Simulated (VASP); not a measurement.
# Co (P6_3/mmc) in VASP: further runs

Co is run at these levels: r2SCAN; tasks: single point.

All numbers are computed with VASP 6.6.1; they aren't measurements. Logs are shortened: lines on timing, memory, paths and dates and some standing lists are left out, and cuts for length are marked.

### Step 1. The cell of the first run

It takes space group P6_3/mmc (No. 194, hexagonal). Conventional cell: a = 2.707 Å, b = 2.707 Å, c = 5.298 Å, α = 90.00°, β = 90.00°, γ = 120.00°. Co (site symmetry -6m2) has 12 Co at 2.71 to 3.08 Å within 3.6 Å.

### Step 2. Single point, r2SCAN, collinear spin, ferromagnetic start

POSCAR reads:

```
Co
1.0
    2.7066093555      0.0000000000      0.0000000000
   -1.3533046777      2.3439924600      0.0000000000
    0.0000000000      0.0000000000      5.2975783002
Co
2
Direct
    0.3333333333      0.6666666667      0.2500000000
    0.6666666667      0.3333333333      0.7500000000
```

INCAR.step1 reads:

```
SYSTEM = Co
  PREC = Accurate
  ENCUT = 520
  ISMEAR = 0
  SIGMA = 0.1
  LREAL = .FALSE.
  LASPH = .TRUE.
  NELM = 150
  ISPIN = 2
  MAGMOM = 3 3
  LMAXMIX = 4
  NBANDS = 20
  GGA = PE
  ALGO = Normal
  EDIFF = 1E-4
  LWAVE = .TRUE.
  LCHARG = .FALSE.
```

INCAR.step2 reads:

```
SYSTEM = Co
  PREC = Accurate
  ENCUT = 520
  EDIFF = 1E-6
  ISMEAR = 0
  SIGMA = 0.1
  LREAL = .FALSE.
  LASPH = .TRUE.
  NELM = 150
  ALGO = Normal
  ISIF = 2
  LWAVE = .FALSE.
  LCHARG = .FALSE.
  ISPIN = 2
  MAGMOM = 3 3
  LORBIT = 11
  LMAXMIX = 4
  METAGGA = R2SCAN
  LMIXTAU = .TRUE.
  NBANDS = 20
  ISTART = 1
```

KPOINTS reads:

```
Automatic mesh
0
G
  6 6 4
  0 0 0
```

Potentials or basis: VASP PAW PBE potentials, release 64 (Co).

Launch:

```sh
> cat potpaw_PBE.64/Co/POTCAR > POTCAR
> cp INCAR.step1 INCAR
> mpirun -np 1 vasp_std > vasp.out
> cp INCAR.step2 INCAR
> mpirun -np 1 vasp_std > vasp.out
```

OUTCAR:

```text
SYSTEM = Co
   PREC = Accurate
   ENCUT = 520
   EDIFF = 1E-6
   ISMEAR = 0
   LREAL = .FALSE.
   LASPH = .TRUE.
   NELM = 150
   ISIF = 2
   ISPIN = 2
   LORBIT = 11
   METAGGA = R2SCAN
   ISTART = 1

 ion  position               nearest neighbor table
   1  0.333  0.667  0.250-   2 3.08   2 3.08   2 3.08   2 3.08   2 3.08   2 3.08
   2  0.667  0.333  0.750-   1 3.08   1 3.08   1 3.08   1 3.08   1 3.08   1 3.08

  LATTYP: Found a hexagonal cell.
 ALAT       =     2.7066093555
 C/A-ratio  =     1.9572748056

  Lattice vectors:

 A1 = (   2.7066093555,   0.0000000000,   0.0000000000)
 A2 = (  -1.3533046777,   2.3439924600,   0.0000000000)
 A3 = (   0.0000000000,   0.0000000000,   5.2975783002)

Analysis of symmetry for initial positions (statically):
=====================================================================
 Subroutine PRICEL returns:
 Original cell was already a primitive cell.

 Routine SETGRP: Setting up the symmetry group for a
 hexagonal supercell.

 Subroutine GETGRP returns: Found 24 space group operations
 (whereof 12 operations were pure point group operations)
 out of a pool of 24 trial point group operations.

The static configuration has the point symmetry D_3d.
 The point group associated with its full space group is D_6h.

Analysis of symmetry for dynamics (positions and initial velocities):
=====================================================================
 Subroutine PRICEL returns:
 Original cell was already a primitive cell.

 Routine SETGRP: Setting up the symmetry group for a
 hexagonal supercell.

 Subroutine GETGRP returns: Found 24 space group operations
 (whereof 12 operations were pure point group operations)
 out of a pool of 24 trial point group operations.

The dynamic configuration has the point symmetry D_3d.
 The point group associated with its full space group is D_6h.

Analysis of structural, dynamic, and magnetic symmetry:
=====================================================================
 Subroutine PRICEL returns:
 Original cell was already a primitive cell.

 Routine SETGRP: Setting up the symmetry group for a
 hexagonal supercell.

 Subroutine GETGRP returns: Found 24 space group operations
 (whereof 12 operations were pure point group operations)
 out of a pool of 24 trial point group operations.

The overall configuration has the point symmetry D_3d.
 The point group associated with its full space group is D_6h.

 Subroutine INISYM returns: Found 24 space group operations
 (whereof 12 operations are pure point group operations),
 and found     1 'primitive' translations

----------------------------------------------------------------------------------------

                                     Primitive cell

  volume of cell :      33.6093

  direct lattice vectors                    reciprocal lattice vectors
     2.706609355  0.000000000  0.000000000     0.369465951  0.213311266  0.000000000
    -1.353304678  2.343992460  0.000000000     0.000000000  0.426622533  0.000000000
     0.000000000  0.000000000  5.297578300     0.000000000  0.000000000  0.188765497

  length of vectors
     2.706609355  2.706609355  5.297578300     0.426622533  0.426622533  0.188765497

  position of ions in fractional coordinates (direct lattice)
     0.333333333  0.666666667  0.250000000
     0.666666667  0.333333333  0.750000000

  ion indices of the primitive-cell ions
   primitive index   ion index
                 1           1
                 2           2

----------------------------------------------------------------------------------------

 KPOINTS: Automatic mesh

Automatic generation of k-mesh.
 Grid dimensions read from file:
 generate k-points for:    6    6    4

 Generating k-lattice:

  Cartesian coordinates                     Fractional coordinates (reciprocal lattice)
     0.061577659  0.035551878  0.000000000     0.166666667  0.000000000  0.000000000
     0.000000000  0.071103755  0.000000000     0.000000000  0.166666667  0.000000000
     0.000000000  0.000000000  0.047191374     0.000000000  0.000000000  0.250000000

  Length of vectors
     0.071103755  0.071103755  0.047191374

  Shift w.r.t. Gamma in fractional coordinates (k-lattice)
     0.000000000  0.000000000  0.000000000

 Subroutine IBZKPT returns following result:
 ===========================================

 Found     21 irreducible k-points:

 Following reciprocal coordinates:
            Coordinates               Weight
  0.000000  0.000000  0.000000      1.000000
  0.166667  0.000000  0.000000      6.000000
  0.333333  0.000000  0.000000      6.000000
  0.500000 -0.000000  0.000000      3.000000
  0.166667  0.166667  0.000000      6.000000
  0.333333  0.166667  0.000000     12.000000
[... 13 lines left out ...]
  0.333333  0.166667  0.500000     12.000000
  0.333333  0.333333  0.500000      2.000000
   k-points           NKPTS =     21   k-points in BZ     NKDIM =     21   number of bands    NBANDS=     20
   number of dos      NEDOS =    301   number of ions     NIONS =      2
   total plane-waves  NPLWV =  16000
   dimension x,y,z NGX =    20 NGY =   20 NGZ =   40
   dimension x,y,z NGXF=    40 NGYF=   40 NGZF=   80
   ions per type =               2
   NGX,Y,Z   is equivalent  to a cutoff of  12.28, 12.28, 12.55 a.u.
   NGXF,Y,Z  is equivalent  to a cutoff of  24.57, 24.57, 25.11 a.u.
 SYSTEM =  Co
   PREC   = accura    normal or accurate (medium, high low for compatibility)
   ISTART =      1    job   : 0-new  1-cont  2-samecut
   ICHARG =      0    charge: 1-file 2-atom 10-const
   ISPIN  =      2    spin polarized calculation?
   LNONCOLLINEAR =      F non collinear calculations
   LSORBIT =      F    spin-orbit coupling
   LASPH  =      T    aspherical Exc in radial PAW
   ENCUT  =  520.0 eV  38.22 Ry    6.18 a.u.   5.03  5.03  9.85*2*pi/ulx,y,z
   NELM   =    150;   NELMIN=  2; NELMDL=  0     # of ELM steps
   EDIFF  = 0.1E-05   stopping-criterion for ELM
   LREAL  =      F    real-space projection
   EDIFFG = 0.1E-04   stopping-criterion for IOM
   NSW    =      0    number of steps for IOM
   IBRION =     -1    ionic relax: 0-MD 1-quasi-New 2-CG
   NFREE  =      0    steps in history (QN), initial steepest desc. (CG)
   ISIF   =      2    stress and relaxation
   ISYM   =      2    0-nonsym 1-usesym 2-fastsym
   POTIM  = 0.5000    time-step for ionic-motion
   TEBEG  =    0.0;   TEEND  =   0.0 temperature during run
   PSTRESS=    0.0 pullay stress
   NELECT =      18.0000    total number of electrons
   NUPDOWN=      -1.0000    fix difference up-down
   EMIN   =  10.00;   EMAX   =-10.00  energy-range for DOS
   EFERMI =   0.00;   METHOD = LEGACY
   ISMEAR =     0;   SIGMA  =   0.10  broadening in eV -4-tet -1-fermi 0-gaus
   EFERMI_NEDOS =   21; number of points for ismear=-14 and -15
   IALGO  =     38    algorithm
   IMIX   =      4    mixing-type and parameters
     AMIX     =   0.40;   BMIX     =  1.00
     AMIX_MAG =   1.60;   BMIX_MAG =  1.00
  volume/ion in A,a.u.               =      16.80       113.40
  Fermi-wavevector in a.u.,A,eV,Ry     =   1.329472  2.512338 24.048249  1.767496
  Thomas-Fermi vector in A             =   2.458632
   LORBIT       =     11    0 simple, 1 ext, 2 COOP (PROOUT), +10 PAW based schemes
   METAGGA = R2SCAN    functional components
   LHFCALC =     F    Hartree Fock is set to
   AEXX    =    0.0000 exact exchange contribution
   IVDW    =     0    specifies the selected vdW correction
   LEPSILON=     F    determine dielectric tensor
   LRPA    =     F    only Hartree local field effects (RPA)
 spin polarized calculation
 Gauss-broadening in eV      SIGMA  =   0.10
  energy-cutoff  :      520.00
  volume of cell :       33.61
 maximum number of plane-waves:       924
 NGX is ok and might be reduce to    20
   NGX =  9   NGY =  9   NGZ = 19

 number of electron      17.9999998 magnetization       4.3614733

 Free energy of the ion-electron system (eV)
  ---------------------------------------------------
  ext. energy  EPLUGINS =         0.00000000
  ---------------------------------------------------
  free energy    TOTEN  =       -24.41600737 eV

  energy without entropy =      -24.40050042  energy(sigma->0) =      -24.40825390

 E-fermi :   5.7433     XC(G=0): -11.9540

 val. band max:        5.7395624281   @ k =   0.5000  -0.0000   0.2500
 cond. band min:       5.7513031244   @ k =   0.1667   0.1667   0.0000
 fundamental gap:      0.0117406963
 Fermi energy:         5.7432698971

 spin component 1

 k-point     1 :       0.0000    0.0000    0.0000
  band No.  band energies     occupation
      1      -1.8016      1.00000
      2       0.7424      1.00000
      3       1.9909      1.00000
      4       2.2936      1.00000
      5       2.2937      1.00000
      6       2.3218      1.00000
[... 12 lines left out ...]
     19      27.9175      0.00000
     20      28.2831      0.00000

 k-point     2 :       0.1667    0.0000    0.0000
  band No.  band energies     occupation
      1      -0.9753      1.00000
      2       1.2323      1.00000
      3       1.7537      1.00000
      4       2.0711      1.00000
      5       2.1166      1.00000
      6       2.1896      1.00000
[... 12 lines left out ...]
     19      24.8907      0.00000
     20      26.6583      0.00000
[... 395 lines left out ...]
      2       1.0980      1.00000
      3       1.6665      1.00000
      4       1.6665      1.00000
      5       2.0147      1.00000
      6       2.0147      1.00000
[... 12 lines left out ...]
     19      23.1090      0.00000
     20      23.1090      0.00000

 k-point    21 :       0.3333    0.3333    0.5000
  band No.  band energies     occupation
      1       1.4357      1.00000
      2       1.4357      1.00000
      3       1.5293      1.00000
      4       1.5293      1.00000
      5       2.2035      1.00000
      6       2.2035      1.00000
[... 12 lines left out ...]
     19      21.7970      0.00000
     20      21.7970      0.00000
 Fermi energy:         5.7432698971

 spin component 2

 k-point     1 :       0.0000    0.0000    0.0000
  band No.  band energies     occupation
      1      -2.0584      1.00000
      2       1.3717      1.00000
      3       3.4747      1.00000
      4       3.8881      1.00000
      5       4.9172      1.00000
      6       4.9173      1.00000
[... 12 lines left out ...]
     19      28.3685      0.00000
     20      29.2444      0.00000

 k-point     2 :       0.1667    0.0000    0.0000
  band No.  band energies     occupation
      1      -1.2045      1.00000
      2       2.0283      1.00000
      3       3.6829      1.00000
      4       3.8861      1.00000
      5       4.6438      1.00000
      6       4.7927      1.00000
[... 12 lines left out ...]
     19      25.3686      0.00000
     20      27.6904      0.00000
[... 396 lines left out ...]
      3       3.9246      1.00000
      4       3.9246      1.00000
      5       4.5496      1.00000
      6       4.5496      1.00000
[... 12 lines left out ...]
     19      23.8562      0.00000
     20      23.8562      0.00000

 k-point    21 :       0.3333    0.3333    0.5000
  band No.  band energies     occupation
      1       4.1107      1.00000
      2       4.1107      1.00000
      3       4.1412      1.00000
      4       4.1412      1.00000
      5       4.2087      1.00000
      6       4.2087      1.00000
[... 12 lines left out ...]
     19      22.2414      0.00000
     20      22.2414      0.00000

------------------------ aborting loop because EDIFF is reached ----------------------------------------

  FORCE on cell =-STRESS in cart. coord.  units (eV):
  Direction    XX          YY          ZZ          XY          YZ          ZX
  --------------------------------------------------------------------------------------
  -------------------------------------------------------------------------------------
  Total       -5.7752629     -5.7752629     -6.2189074     -0.0000000      0.0000000      0.0000000
  in kB     -275.3107477   -275.3107477   -296.4595869     -0.0000000      0.0000000      0.0000000
  external PRESSURE =    -282.3603608 kB  Pullay stress =       0.0000000 kB

 VOLUME and BASIS-vectors are now :
 -----------------------------------------------------------------------------
  energy-cutoff  :      520.00
  volume of cell :       33.61
      direct lattice vectors                 reciprocal lattice vectors
     2.706609355  0.000000000  0.000000000     0.369465951  0.213311266  0.000000000
    -1.353304678  2.343992460  0.000000000     0.000000000  0.426622533  0.000000000
     0.000000000  0.000000000  5.297578300     0.000000000  0.000000000  0.188765497

 POSITION                                       TOTAL-FORCE (eV/Angst)
 -----------------------------------------------------------------------------------
     -0.00000      1.56266      1.32439         0.000000     -0.000000      0.000000
      1.35330      0.78133      3.97318        -0.000000      0.000000      0.000000
 -----------------------------------------------------------------------------------
    total drift:                               -0.000000      0.000000     -0.000000

  FREE ENERGIE OF THE ION-ELECTRON SYSTEM (eV)
  ---------------------------------------------------
  free  energy   TOTEN  =       -24.4160073741 eV

  energy  without entropy=      -24.4005004243  energy(sigma->0) =      -24.40825390

 total charge

# of ion       s       p       d       tot
------------------------------------------
    1        0.398   0.302   7.034   7.733
    2        0.398   0.302   7.034   7.733
--------------------------------------------------
tot          0.795   0.604  14.067  15.467

 magnetization (x)

# of ion       s       p       d       tot
------------------------------------------
    1        0.021  -0.026   2.267   2.262
    2        0.021  -0.026   2.267   2.262
--------------------------------------------------
tot          0.042  -0.052   4.533   4.524
```

It took 78 s on 1 thread of Intel Xeon Platinum 8488C (Sapphire Rapids), shared host; peak memory 0.16 GiB.

What came out:

| Item | Value |
| --- | --- |
| Free energy | -24.4160 eV |
| Pressure | -28.2 GPa |
| Net moment | 4.36 μB per cell |
| Site moments | Co +2.26 μB |
| Valence electrons inside the program's atomic spheres | Co 7.73 |

Stress tensor (GPa, compression positive):
```
-27.53   0.00   0.00
  0.00 -27.53   0.00
  0.00   0.00 -29.65
```

Caveat: the k points lie up to 0.45 Å⁻¹ apart; the PAW data sets were made with another functional, which shifts forces and pressure a little.

(Continued in part 2 of 2.)
